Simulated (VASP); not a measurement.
# O2 in VASP: further runs

O2 is run at these levels: PBE; tasks: single point, relaxation of the atoms.

Program: VASP 6.6.1. These are calculated values, not measurements. Logs are shortened: lines on timing, memory, paths and dates and some standing lists are left out, and cuts for length are marked.

### 1 The cell of the first run

The cell holds a molecule in a box, 2 atoms: a = 9.000 Å, b = 9.500 Å, c = 10.000 Å, α = 90.00°, β = 90.00°, γ = 90.00°.

### 2 Single point, PBE, collinear spin, ferromagnetic start

INCAR reads:

```
SYSTEM = O
  PREC = Accurate
  ENCUT = 520
  EDIFF = 1E-6
  ISMEAR = -1
  SIGMA = 0.05
  LREAL = .False.
  LASPH = .True.
  NELM = 200
  ALGO = Normal
  ISIF = 2
  LWAVE = .False.
  LCHARG = .False.
  ISPIN = 2
  MAGMOM = 1 1
  LORBIT = 11
  GGA = PE
  NBANDS = 17
  GGA_COMPAT = .False.
  NELMDL = -8
```

KPOINTS reads:

```
regular mesh
0
Gamma
  1 1 1
  0 0 0
```

POSCAR reads:

```
O
1.0
    9.0000000000      0.0000000000      0.0000000000
    0.0000000000      9.5000000000      0.0000000000
    0.0000000000      0.0000000000     10.0000000000
O
2
Direct
    0.5000000000      0.5000000000      0.4391083668
    0.5000000000      0.5000000000      0.5608916332
```

Potentials or basis: VASP PAW PBE potentials, release 64 (O).

Command:

```console
> cat potpaw_PBE.64/O/POTCAR > POTCAR
> mpirun -np 1 vasp_gam > vasp.out
```

OUTCAR:

```text
SYSTEM = O
   PREC = Accurate
   ENCUT = 520
   EDIFF = 1E-6
   ISMEAR = -1
   LREAL = .False.
   LASPH = .True.
   NELM = 200
   ISIF = 2
   ISPIN = 2
   LORBIT = 11
   GGA = PE
   NELMDL = -8

 ion  position               nearest neighbor table
   1  0.500  0.500  0.439-   2 1.22
   2  0.500  0.500  0.561-   1 1.22

  LATTYP: Found a simple orthorhombic cell.
 ALAT       =     9.0000000000
 B/A-ratio  =     1.0555555556
 C/A-ratio  =     1.1111111111

  Lattice vectors:

 A1 = (   9.0000000000,   0.0000000000,   0.0000000000)
 A2 = (   0.0000000000,   9.5000000000,   0.0000000000)
 A3 = (   0.0000000000,   0.0000000000,  10.0000000000)

Analysis of symmetry for initial positions (statically):
=====================================================================
 Subroutine PRICEL returns:
 Original cell was already a primitive cell.

 Routine SETGRP: Setting up the symmetry group for a
 simple orthorhombic supercell.

 Subroutine GETGRP returns: Found  8 space group operations
 (whereof  8 operations were pure point group operations)
 out of a pool of  8 trial point group operations.

The static configuration has the point symmetry D_2h.

Analysis of symmetry for dynamics (positions and initial velocities):
=====================================================================
 Subroutine PRICEL returns:
 Original cell was already a primitive cell.

 Routine SETGRP: Setting up the symmetry group for a
 simple orthorhombic supercell.

 Subroutine GETGRP returns: Found  8 space group operations
 (whereof  8 operations were pure point group operations)
 out of a pool of  8 trial point group operations.

The dynamic configuration has the point symmetry D_2h.

Analysis of structural, dynamic, and magnetic symmetry:
=====================================================================
 Subroutine PRICEL returns:
 Original cell was already a primitive cell.

 Routine SETGRP: Setting up the symmetry group for a
 simple orthorhombic supercell.

 Subroutine GETGRP returns: Found  8 space group operations
 (whereof  8 operations were pure point group operations)
 out of a pool of  8 trial point group operations.

The overall configuration has the point symmetry D_2h.

 Subroutine INISYM returns: Found  8 space group operations
 (whereof  8 operations are pure point group operations),
 and found     1 'primitive' translations

----------------------------------------------------------------------------------------
[... 89 lines left out ...]
     AMIX_MAG =   1.60;   BMIX_MAG =  1.00
  volume/ion in A,a.u.               =     427.50      2884.91
  Fermi-wavevector in a.u.,A,eV,Ry     =   0.394893  0.746240  2.121703  0.155941
  Thomas-Fermi vector in A             =   1.339966
   LORBIT       =     11    0 simple, 1 ext, 2 COOP (PROOUT), +10 PAW based schemes
   GGA     = PE    functional components
   LHFCALC =     F    Hartree Fock is set to
   AEXX    =    0.0000 exact exchange contribution
   IVDW    =     0    specifies the selected vdW correction
   LEPSILON=     F    determine dielectric tensor
   LRPA    =     F    only Hartree local field effects (RPA)
 spin polarized calculation
  energy-cutoff  :      520.00
  volume of cell :      855.00
 maximum number of plane-waves:     11510
 NGX is ok and might be reduce to    70

 number of electron      12.0000002 magnetization       2.0000001

 Free energy of the ion-electron system (eV)
  ---------------------------------------------------
  ext. energy  EPLUGINS =         0.00000000
  ---------------------------------------------------
  free energy    TOTEN  =        -9.87563955 eV

  energy without entropy =       -9.87563955  energy(sigma->0) =       -9.87563955

 E-fermi :  -5.5920     XC(G=0):  -0.6391

 val. band max:       -6.7469452827   @ k =   0.0000   0.0000   0.0000
 cond. band min:      -4.4393277261   @ k =   0.0000   0.0000   0.0000
 fundamental gap:      2.3076175566
 Fermi energy:        -5.5919830641

 spin component 1

 k-point     1 :       0.0000    0.0000    0.0000
  band No.  band energies     occupation
      1     -32.7199      1.00000
      2     -20.4122      1.00000
      3     -13.3186      1.00000
      4     -13.3139      1.00000
      5     -13.3139      1.00000
      6      -6.7470      1.00000
[... 9 lines left out ...]
     16       2.7679      0.00000
     17       2.8619      0.00000
 Fermi energy:        -5.5919830641

 spin component 2

 k-point     1 :       0.0000    0.0000    0.0000
  band No.  band energies     occupation
      1     -31.5169      1.00000
      2     -18.6172      1.00000
      3     -12.4132      1.00000
      4     -11.4509      1.00000
      5     -11.4508      1.00000
      6      -4.4393      0.00000
[... 9 lines left out ...]
     16       2.9429      0.00000
     17       2.9584      0.00000

------------------------ aborting loop because EDIFF is reached ----------------------------------------

  FORCE on cell =-STRESS in cart. coord.  units (eV):
  Direction    XX          YY          ZZ          XY          YZ          ZX
  --------------------------------------------------------------------------------------
  -------------------------------------------------------------------------------------
  Total       -0.0679358     -0.0677769      1.3512937      0.0000000      0.0000000      0.0000000
  in kB       -0.1273043     -0.1270065      2.5321780      0.0000000      0.0000000      0.0000000
  external PRESSURE =       0.7592891 kB  Pullay stress =       0.0000000 kB

 VOLUME and BASIS-vectors are now :
 -----------------------------------------------------------------------------
  energy-cutoff  :      520.00
  volume of cell :      855.00
      direct lattice vectors                 reciprocal lattice vectors
     9.000000000  0.000000000  0.000000000     0.111111111  0.000000000  0.000000000
     0.000000000  9.500000000  0.000000000     0.000000000  0.105263158  0.000000000
     0.000000000  0.000000000 10.000000000     0.000000000  0.000000000  0.100000000

 POSITION                                       TOTAL-FORCE (eV/Angst)
 -----------------------------------------------------------------------------------
      4.50000      4.75000      4.39108         0.000000      0.000000     -1.172880
      4.50000      4.75000      5.60892         0.000000      0.000000      1.172880
 -----------------------------------------------------------------------------------
    total drift:                                0.000000      0.000000      0.000000

  FREE ENERGIE OF THE ION-ELECTRON SYSTEM (eV)
  ---------------------------------------------------
  free  energy   TOTEN  =        -9.8756395529 eV

  energy  without entropy=       -9.8756395525  energy(sigma->0) =       -9.87563955

 total charge

# of ion       s       p       d       tot
------------------------------------------
    1        1.612   3.299   0.000   4.910
    2        1.612   3.299   0.000   4.910
--------------------------------------------------
tot          3.223   6.597   0.000   9.821

 magnetization (x)

# of ion       s       p       d       tot
------------------------------------------
    1        0.010   0.798   0.000   0.808
    2        0.010   0.798   0.000   0.808
--------------------------------------------------
tot          0.020   1.597   0.000   1.617
```

OSZICAR:

```text
N       E                     dE             d eps       ncg     rms          rms(c)
DAV:   1     0.128931238024E+03    0.12893E+03   -0.32752E+03    84   0.419E+02
DAV:   2     0.227855730067E+02   -0.10615E+03   -0.95011E+02   110   0.852E+01
[... 17 lines left out ...]
DAV:  20    -0.987560491201E+01   -0.35268E-04   -0.90105E-07    69   0.344E-03    0.556E-04
DAV:  21    -0.987562185016E+01   -0.16938E-04   -0.34299E-07    84   0.197E-03    0.415E-04
DAV:  22    -0.987563397998E+01   -0.12130E-04   -0.24319E-07    77   0.171E-03    0.183E-04
DAV:  23    -0.987563772558E+01   -0.37456E-05   -0.59675E-08    77   0.851E-04    0.111E-04
DAV:  24    -0.987563903923E+01   -0.13137E-05   -0.21913E-08    85   0.520E-04    0.685E-05
DAV:  25    -0.987563955292E+01   -0.51369E-06   -0.12615E-08    76   0.409E-04
   1 F= -.98756396E+01 E0= -.98756396E+01  d E =-.457858E-09  mag=     2.0000
```

stdout:

```text
POSCAR found type information on POSCAR O
 POSCAR found :  1 types and       2 ions
 scaLAPACK will be used
 LDA part: xc-table for (Slater+PW92), standard interpolation
 POSCAR, INCAR and KPOINTS ok, starting setup
 FFT: planning ... GRIDC
 FFT: planning ... GRID_SOFT
 FFT: planning ... GRID
 WAVECAR not read
 entering main loop
```

Run time: 2.1 min. Hardware: 1 thread of Intel Xeon (Emerald Rapids), shared host; peak memory 1 GiB.

Results:

```
Free energy                                           : -9.8756 eV
Largest force                                         : 1.173 eV/Å
Gap between the frontier levels                       : 2.31 eV
Net moment                                            : 2.00 μB per cell
Site moments                                          : O +0.81 μB
Valence electrons inside the program's atomic spheres : O 4.91
```

Forces in eV/Å, atoms in the order of the input:
```
O    0.000  0.000 -1.173
O    0.000  0.000  1.173
```

Caveat: the standard files for N, O and F lose accuracy on very short bonds.

### 3 Relaxation of the atoms, PBE, collinear spin, ferromagnetic start

INCAR reads:

```
PREC = Accurate
ENCUT = 520
EDIFF = 1E-7
ISMEAR = -1
SIGMA = 0.05
LREAL = False
LASPH = True
NELM = 200
ALGO = Normal
ISIF = 2
LWAVE = False
LCHARG = False
ISPIN = 2
MAGMOM = 1 1
LORBIT = 11
GGA = PE
IBRION = 2
NSW = 60
EDIFFG = -0.01
GGA_COMPAT = False
NELMIN = 4
NELMDL = -8
```

KPOINTS reads:

```
regular mesh
0
Gamma
  1 1 1
```

POSCAR reads:

```
O
1.0
    9.0000000000      0.0000000000      0.0000000000
    0.0000000000      9.5000000000      0.0000000000
    0.0000000000      0.0000000000     10.0000000000
O
2
Direct
    0.5000000000      0.5000000000      0.4385000000
    0.5000000000      0.5000000000      0.5615000000
```

Potentials or basis: VASP PAW PBE potentials, release 64 (O).

Command:

```console
> cat potpaw_PBE.64/O/POTCAR > POTCAR
> mpirun -np 1 vasp_gam > vasp.out
```

OUTCAR:

```text
PREC = Accurate
   ENCUT = 520
   EDIFF = 1E-7
   ISMEAR = -1
   LREAL = False
   LASPH = True
   NELM = 200
   ISIF = 2
   ISPIN = 2
   LORBIT = 11
   GGA = PE
   IBRION = 2
   NSW = 60
   EDIFFG = -0.01
   NELMIN = 4
   NELMDL = -8

 ion  position               nearest neighbor table
   1  0.500  0.500  0.438-   2 1.23
   2  0.500  0.500  0.562-   1 1.23

  LATTYP: Found a simple orthorhombic cell.
 ALAT       =     9.0000000000
 B/A-ratio  =     1.0555555556
 C/A-ratio  =     1.1111111111

  Lattice vectors:

 A1 = (   9.0000000000,   0.0000000000,   0.0000000000)
 A2 = (   0.0000000000,   9.5000000000,   0.0000000000)
 A3 = (   0.0000000000,   0.0000000000,  10.0000000000)

Analysis of symmetry for initial positions (statically):
=====================================================================
 Subroutine PRICEL returns:
 Original cell was already a primitive cell.

 Routine SETGRP: Setting up the symmetry group for a
 simple orthorhombic supercell.

 Subroutine GETGRP returns: Found  8 space group operations
 (whereof  8 operations were pure point group operations)
 out of a pool of  8 trial point group operations.

The static configuration has the point symmetry D_2h.

Analysis of symmetry for dynamics (positions and initial velocities):
=====================================================================
 Subroutine PRICEL returns:
 Original cell was already a primitive cell.

 Routine SETGRP: Setting up the symmetry group for a
 simple orthorhombic supercell.

 Subroutine GETGRP returns: Found  8 space group operations
 (whereof  8 operations were pure point group operations)
 out of a pool of  8 trial point group operations.

The dynamic configuration has the point symmetry D_2h.

Analysis of structural, dynamic, and magnetic symmetry:
=====================================================================
 Subroutine PRICEL returns:
 Original cell was already a primitive cell.
[... 122 lines left out ...]

--------------------------------------- Ionic step        1  -------------------------------------------

 number of electron      12.0000001 magnetization       2.0000001

 Free energy of the ion-electron system (eV)
  ---------------------------------------------------
  ext. energy  EPLUGINS =         0.00000000
  ---------------------------------------------------
  free energy    TOTEN  =        -9.88410494 eV

  energy without entropy =       -9.88410494  energy(sigma->0) =       -9.88410494

------------------------ aborting loop because EDIFF is reached ----------------------------------------

  FORCE on cell =-STRESS in cart. coord.  units (eV):
  Direction    XX          YY          ZZ          XY          YZ          ZX
  --------------------------------------------------------------------------------------
  -------------------------------------------------------------------------------------
  Total       -0.0666424     -0.0664879      0.2118427      0.0000000      0.0000000      0.0000000
  in kB       -0.1248806     -0.1245912      0.3969702      0.0000000      0.0000000      0.0000000
  external PRESSURE =       0.0491662 kB  Pullay stress =       0.0000000 kB
[... 59 lines left out ...]
--------------------------------------- Ionic step        3  -------------------------------------------

 number of electron      12.0000001 magnetization       2.0000001

 Free energy of the ion-electron system (eV)
  ---------------------------------------------------
  ext. energy  EPLUGINS =         0.00000000
  ---------------------------------------------------
  free energy    TOTEN  =        -9.88447373 eV

  energy without entropy =       -9.88447373  energy(sigma->0) =       -9.88447373

 E-fermi :  -5.7115     XC(G=0):  -0.6471

 val. band max:       -6.8660660649   @ k =   0.0000   0.0000   0.0000
 cond. band min:      -4.5615613624   @ k =   0.0000   0.0000   0.0000
 fundamental gap:      2.3045047025
 Fermi energy:        -5.7115373094

 spin component 1

 k-point     1 :       0.0000    0.0000    0.0000
  band No.  band energies     occupation
      1     -32.3979      1.00000
      2     -20.5385      1.00000
      3     -13.2810      1.00000
      4     -13.1798      1.00000
      5     -13.1798      1.00000
      6      -6.8661      1.00000
      7      -6.8661      1.00000
      8      -0.3210      0.00000
      9       0.8084      0.00000
     10       1.2386      0.00000
     11       1.2477      0.00000
 Fermi energy:        -5.7115373094

 spin component 2

 k-point     1 :       0.0000    0.0000    0.0000
  band No.  band energies     occupation
      1     -31.1832      1.00000
      2     -18.7417      1.00000
      3     -12.3861      1.00000
      4     -11.3155      1.00000
      5     -11.3155      1.00000
      6      -4.5616      0.00000
      7      -4.5615      0.00000
      8      -0.2051      0.00000
      9       1.0776      0.00000
     10       1.3078      0.00000
     11       1.3767      0.00000
[... 27 lines left out ...]
  FREE ENERGIE OF THE ION-ELECTRON SYSTEM (eV)
  ---------------------------------------------------
  free  energy   TOTEN  =        -9.8844737325 eV

  energy  without entropy=       -9.8844737320  energy(sigma->0) =       -9.88447373

 reached required accuracy - stopping structural energy minimisation

 total charge

# of ion       s       p       d       tot
------------------------------------------
    1        1.611   3.276   0.000   4.887
    2        1.611   3.276   0.000   4.887
--------------------------------------------------
tot          3.223   6.552   0.000   9.774

 magnetization (x)

# of ion       s       p       d       tot
------------------------------------------
    1        0.010   0.801   0.000   0.811
    2        0.010   0.801   0.000   0.811
--------------------------------------------------
tot          0.020   1.602   0.000   1.622
```

CONTCAR:

```text
O
   1.00000000000000
     9.0000000000000000    0.0000000000000000    0.0000000000000000
     0.0000000000000000    9.5000000000000000    0.0000000000000000
     0.0000000000000000    0.0000000000000000   10.0000000000000000
  O
     2
Direct
     0.5000000000000000    0.5000000000000000    0.4383405962037761
     0.5000000000000000    0.5000000000000000    0.5616594037962239

  0.00000000E+00  0.00000000E+00  0.00000000E+00
  0.00000000E+00  0.00000000E+00  0.00000000E+00
```

Wall time 6.1 min (1 thread of Intel Xeon (Emerald Rapids), shared host); peak memory 1.1 GiB.

Results:

- Free energy: -9.8845 eV
- Energy gained by relaxing: 0.2 meV/atom
- Ionic steps: 3
- Gap between the frontier levels: 2.30 eV
- Net moment: 2.00 μB per cell
- Site moments: O +0.81 μB
- Valence electrons inside the program's atomic spheres: O 4.89

The path:
```
step  energy change (eV)  largest force (eV/Å)  pressure (GPa)
   1              0.0000                0.2322            0.00
   2              0.0123                1.2912           -0.11
   3             -0.0004                0.0005           -0.01
```

Final structure:
```
O
1.0
     9.00000    0.00000    0.00000
     0.00000    9.50000    0.00000
     0.00000    0.00000   10.00000
O
2
Cartesian
  4.5000 4.7500 4.3834
  4.5000 4.7500 5.6166
```

Caveat: the standard files for N, O and F lose accuracy on very short bonds.
